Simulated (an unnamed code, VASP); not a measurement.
SnO in VASP and in the unnamed code

```
Sn O
1.0
     3.98319    0.00000    0.00000
     0.00000    3.98319    0.00000
     0.00000    0.00000    4.68025
Sn O
2 2
Direct
  0.00000 0.50000 0.24253
  0.50000 0.00000 0.75747
  0.00000 0.00000 0.00000
  0.50000 0.50000 0.00000
```

Alike in both runs: task single point; functional PBEsol; k mesh 12 × 12 × 10; occupations gaussian, width 0.15 eV; no spin polarisation.

|  | VASP | unnamed code |
| --- | --- | --- |
| version | VASP 6.6.1 | unnamed code |
| potentials or method | VASP PAW PBE potentials, release 64 (Sn_d, O) | scalar-relativistic, plane waves, PAW |
| plane-wave cutoff (eV) | 520 | 520 |
| valence electrons in the cell | 40 | 40 |

VASP gave:

- gap on the k mesh at the Fermi level (eV): 0.44
- least direct gap on the mesh (eV): 1.78
- pressure (GPa): -6.8
- traceless stress, the component that is largest in VASP (GPa): 3.58
- rms of the force components (eV/Å): 0.242

Question: Which values does the unnamed code return?

Answer: gap on the k mesh at the Fermi level (eV): 0.44; least direct gap on the mesh (eV): 1.80; pressure (GPa): -7.0; traceless stress, the component that is largest in VASP (GPa): 3.59; rms of the force components (eV/Å): 0.271.

VASP's potentials were made for PBE, not for PBEsol. Atom by atom the forces differ by 0.029 eV/Å (rms over components). With one functional, cell and mesh, what is left measures potentials, basis and numerics.

Run times:

|  | VASP | unnamed code |
| --- | --- | --- |
| wall time | not given | 24 s |
| run on | 1 core | 1 thread |
| processor | Intel Xeon Platinum 8259CL (Skylake/Cascade Lake) | Intel Xeon Platinum 8259CL (Skylake/Cascade Lake) |
| launch command | `mpirun -np 1 vasp_std > vasp.out` | `dft run input.yaml --threads 1 --pin off --max-ram 2048MiB --backend cpu --events-out ev --progress --plain --runs-dir out` |

Each time is that of a single run on a host shared with other jobs, which can slow it. A run may also have computed things that aren't shown. The unnamed code was a development build.
